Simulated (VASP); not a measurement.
# SnPbO2 (P4mm) in VASP: further runs, part 2 of 2

VASP 6.6.1. Earlier steps stand in the parts before.

### Step 4. Relaxation of cell and atoms, PBE+D3(BJ)

This run uses another cell than the first one, of 18.28 Å³/atom.

INCAR reads:

```
SYSTEM = SnPbO2
  PREC = Accurate
  ENCUT = 600
  EDIFF = 1E-6
  ISMEAR = -1
  SIGMA = 0.02
  LREAL = .FALSE.
  LASPH = .TRUE.
  NELM = 60
  ALGO = Normal
  ISIF = 3
  LWAVE = .FALSE.
  LCHARG = .FALSE.
  GGA = PE
  IVDW = 12
  IBRION = 2
  NSW = 80
  EDIFFG = -0.005
```

KPOINTS reads:

```
regular mesh
0
G
  6 6 6
  0 0 0
```

POSCAR reads:

```
SnPbO2
1.0
    3.8500986700      0.0000000000      0.0000000000
    0.0000000000      3.8500986700      0.0000000000
    0.0000000000      0.0000000000      4.9335611100
Sn Pb O
1 1 2
Direct
    0.0000000000      0.0000000000      0.2353738600
    0.5000000000      0.5000000000      0.7646261400
    0.5000000000      0.0000000000      0.0000000000
    0.0000000000      0.5000000000      0.0000000000
```

Potentials or basis: VASP PAW PBE potentials, release 64 (Sn_d, Pb_d, O).

The run is started by

```sh
$ cat potpaw_PBE.64/Sn_d/POTCAR potpaw_PBE.64/Pb_d/POTCAR potpaw_PBE.64/O/POTCAR > POTCAR
$ mpirun -np 1 vasp_std > vasp.out
```

OUTCAR:

```text
SYSTEM = SnPbO2
   PREC = Accurate
   ENCUT = 600
   EDIFF = 1E-6
   ISMEAR = -1
   LREAL = .FALSE.
   LASPH = .TRUE.
   NELM = 60
   ISIF = 3
   GGA = PE
   IVDW = 12
   IBRION = 2
   NSW = 80
   EDIFFG = -0.005
 IVDW          = 12

 ion  position               nearest neighbor table
   1  0.000  0.000  0.235-   3 2.25   4 2.25   4 2.25   3 2.25   2 3.58   2 3.58   2 3.58   2 3.58
                             2 3.77   2 3.77   2 3.77   2 3.77
   2  0.500  0.500  0.765-   3 2.25   4 2.25   3 2.25   4 2.25   1 3.58   1 3.58   1 3.58   1 3.58
                             1 3.77   1 3.77   1 3.77   1 3.77
   3  0.500  0.000  0.000-   1 2.25   2 2.25   2 2.25   1 2.25
   4  0.000  0.500  0.000-   1 2.25   2 2.25   1 2.25   2 2.25

  LATTYP: Found a simple tetragonal cell.
 ALAT       =     3.8500986700
 C/A-ratio  =     1.2814116034

  Lattice vectors:

 A1 = (   3.8500986700,   0.0000000000,   0.0000000000)
 A2 = (   0.0000000000,   3.8500986700,   0.0000000000)
[... 961 lines left out ...]

[... ionic steps 4 to 14 ...]

--------------------------------------- Ionic step       15  -------------------------------------------

 number of electron      39.9999979 magnetization

------------------------ aborting loop because EDIFF is reached ----------------------------------------
[... 79 lines left out ...]
--------------------------------------- Ionic step       17  -------------------------------------------

 number of electron      39.9999979 magnetization

 Free energy of the ion-electron system (eV)
  ---------------------------------------------------
  ext. energy  EPLUGINS =         0.00000000
  ---------------------------------------------------
  free energy    TOTEN  =       -22.12372477 eV

  energy without entropy =      -22.12372477  energy(sigma->0) =      -22.12372477

 E-fermi :   6.3088     XC(G=0): -10.0834

 val. band max:        6.0048502691   @ k =   0.0000   0.0000   0.0000
 cond. band min:       6.6159237786   @ k =   0.5000   0.5000   0.0000
 fundamental gap:      0.6110735095
 Fermi energy:         6.3087648947

 k-point     1 :       0.0000    0.0000    0.0000
  band No.  band energies     occupation
      1     -15.1489      2.00000
      2     -14.8792      2.00000
      3     -14.8774      2.00000
      4     -14.8774      2.00000
      5     -14.8418      2.00000
      6     -12.9643      2.00000
[... 674 lines left out ...]
  FREE ENERGIE OF THE ION-ELECTRON SYSTEM (eV)
  ---------------------------------------------------
  free  energy   TOTEN  =       -23.0744196244 eV

  energy  without entropy=      -23.0744196217  energy(sigma->0) =      -23.07441962

 reached required accuracy - stopping structural energy minimisation
```

CONTCAR:

```text
SnPbO2
   1.00000000000000
     3.9182778517551897    0.0000000000000000    0.0000000000000000
     0.0000000000000000    3.9182778517551897    0.0000000000000000
     0.0000000000000000   -0.0000000000000000    4.8563099967444208
  Sn              Pb              O
     1     1     2
Direct
     1.0000000000000000    0.0000000000000000    0.2293712399303472
     0.5000000000000000    0.5000000000000000    0.7422904048416934
     0.5000000000000000    0.0000000000000000    0.0141691776139798
     0.0000000000000000    0.5000000000000000    0.0141691776139798

  0.00000000E+00  0.00000000E+00  0.00000000E+00
  0.00000000E+00  0.00000000E+00  0.00000000E+00
  0.00000000E+00  0.00000000E+00  0.00000000E+00
  0.00000000E+00  0.00000000E+00  0.00000000E+00
```

Wall time 5 min (1 thread of Intel Xeon 6975P-C (Granite Rapids), shared host); peak memory 0.27 GiB.

What came out:

| Property | Result |
| --- | --- |
| Free energy | -23.0744 eV |
| Relaxed volume | 18.64 Å³/atom |
| Relaxed cell | a = 3.918 Å, b = 3.918 Å, c = 4.856 Å, α = 90.00°, β = 90.00°, γ = 90.00° |
| Space group after relaxing (to 0.1 Å) | P4mm (No. 99) |
| Energy gained by relaxing | 52.6 meV/atom |
| Ionic steps | 17 |
| Pressure after relaxing | 0.0 GPa |
| Band gap on the k mesh | 0.61 eV (least direct gap 1.74 eV) |
| Dispersion energy per atom | -0.238 eV |

Forces on the atoms (eV/Å):
```
Sn   0.000  0.000 -0.002
Pb   0.000  0.000 -0.002
O    0.000  0.000  0.002
O    0.000  0.000  0.002
```

Step by step:
```csv
step,energy change (eV),largest force (eV/Å),pressure (GPa),volume (Å³)
1,0.0000,2.0139,5.54,73.13
2,-0.1096,1.1229,-5.09,80.03
3,-0.1653,0.8378,-1.71,77.33
4,-0.2059,0.1067,-0.25,76.19
5,-0.2064,0.1126,-0.05,76.05
6,-0.2073,0.0583,-0.19,75.95
7,-0.2079,0.0622,-0.46,75.77
8,-0.2083,0.0581,-0.36,75.60
9,-0.2091,0.0416,-0.07,75.10
10,-0.2087,0.0803,0.53,74.08
11,-0.2093,0.0515,0.12,74.75
12,-0.2097,0.0316,0.09,74.71
13,-0.2101,0.0258,-0.01,74.59
14,-0.2102,0.0361,-0.02,74.57
15,-0.2102,0.0128,0.04,74.53
16,-0.2102,0.0119,0.05,74.52
17,-0.2102,0.0021,-0.01,74.56
```

Final structure:
```cif
data_structure
_symmetry_space_group_name_H-M 'P 1'
_symmetry_Int_Tables_number 1
_cell_length_a 3.9183
_cell_length_b 3.9183
_cell_length_c 4.8563
_cell_angle_alpha 90.000
_cell_angle_beta 90.000
_cell_angle_gamma 90.000
_cell_volume 74.56
loop_
_atom_site_label
_atom_site_type_symbol
_atom_site_fract_x
_atom_site_fract_y
_atom_site_fract_z
_atom_site_occupancy
Sn1 Sn 0.00000 0.00000 0.22937 1
Pb1 Pb 0.50000 0.50000 0.74229 1
O1 O 0.50000 0.00000 0.01417 1
O2 O 0.00000 0.50000 0.01417 1
```

Caveat: spin-orbit coupling is left out, which moves the levels of the heavy elements.

### Step 5. Summary

| task | level | cell | cutoff (eV) | smearing | gap on the mesh (eV) | pressure (GPa) | largest force (eV/Å) |
| --- | --- | --- | --- | --- | --- | --- | --- |
| single point | r2SCAN+rVV10 | a = 3.868, b = 3.868, c = 4.898 Å, 4 atoms, atomic positions A | 520 | fermi-dirac 0.02 eV | 0.75 | 0.7 | 0.14 |
| single point | r2SCAN | a = 3.868, b = 3.868, c = 4.898 Å, 4 atoms, atomic positions A | 520 | gaussian 0.01 eV | 0.78 | 1.8 | 0.11 |
| relaxation of cell and atoms | PBE+D3(BJ) | relaxed from a = 3.850, b = 3.850, c = 4.934 Å, 4 atoms, atomic positions B | 600 | fermi-dirac 0.02 eV | 0.61 | 0.0 | - |

Alike in all rows: potentials or basis VASP PAW PBE potentials, release 64 (Sn_d, Pb_d, O); no spin polarisation; k mesh 6 × 6 × 6.

Caveats: spin-orbit coupling is left out, which moves the levels of the heavy elements; the PAW data sets were made with another functional, which shifts forces and pressure a little (at least some runs).

Absolute energies hang on the potentials; compare differences alone.
